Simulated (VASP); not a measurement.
Write the native input for VASP 6.6.1 that does the following.

```
Task                   : single point
Functional             : PBE
Potentials or basis    : VASP PAW PBE potentials, release 64 (Zn, Cl, Li_sv)
Cutoff                 : 520 eV
k mesh                 : 3 × 3 × 3
Occupations            : gaussian, width 0.02 eV
Spin                   : no spin polarisation
Dipole correction      : no
Further INCAR settings : LREAL = Auto; ALGO = Normal; EDIFF = 1e-06; NBANDS = 56
```

The structure of Li6ZnCl8 lies in POSCAR:

```
Li6ZnCl8
1.0
    7.0009160000     -0.0174950000      0.3236820000
   -0.0149210000      6.7224020000     -0.0344140000
    0.3141190000     -0.0388610000      7.3281730000
Zn Cl Li
1 8 6
Direct
    0.0060275187      0.6048722870      0.0126387228
    0.0738547691      0.1025718880      0.5070125007
    0.8171718182      0.4561933659      0.8111658851
    0.0424262388      0.9424266551      0.9823362492
    0.3041909106      0.5921828984      0.4532573740
    0.5558402654      0.9964925606      0.6735547665
    0.5801966910      0.0884074657      0.1995047583
    0.8152593693      0.5921190237      0.2924160498
    0.2876901059      0.4376283881      0.9709117487
    0.7896253232      0.9556374590      0.4099871111
    0.2591164025      0.1369513949      0.7845774301
    0.0079128880      0.4470713293      0.5150234572
    0.7509320167      0.1046439986      0.9002597776
    0.4883596803      0.4275936839      0.2273478541
    0.3567581280      0.9276964875      0.4178420918
```

One way to write it, as run:

INCAR

```
ALGO = Normal ; EDIFF = 1E-6
ENCUT = 520 ; GGA = PE
ISIF = 2 ; ISMEAR = 0
LASPH = True ; LCHARG = True
LELF = True ; LREAL = Auto
LVHAR = True ; LWAVE = False
NBANDS = 56 ; NELM = 60
PREC = Accurate ; SIGMA = 0.02
```

KPOINTS

```
k-points
0
Gamma
  3 3 3
```

Potentials or basis: VASP PAW PBE potentials, release 64 (Zn, Cl, Li_sv).

Command:

```sh
$ cat potpaw_PBE.64/Zn/POTCAR potpaw_PBE.64/Cl/POTCAR potpaw_PBE.64/Li_sv/POTCAR > POTCAR
$ mpirun -np 1 vasp_std > vasp.out
```

Results of the run:

| Property | Result |
| --- | --- |
| Largest force | 0.030 eV/Å |
| Band gap on the k mesh | 4.70 eV |

Run time: 3.6 min on 1 thread of AMD EPYC 9R45 96-Core Processor (Zen 5), on a shared host, peak memory 0.43 GiB.
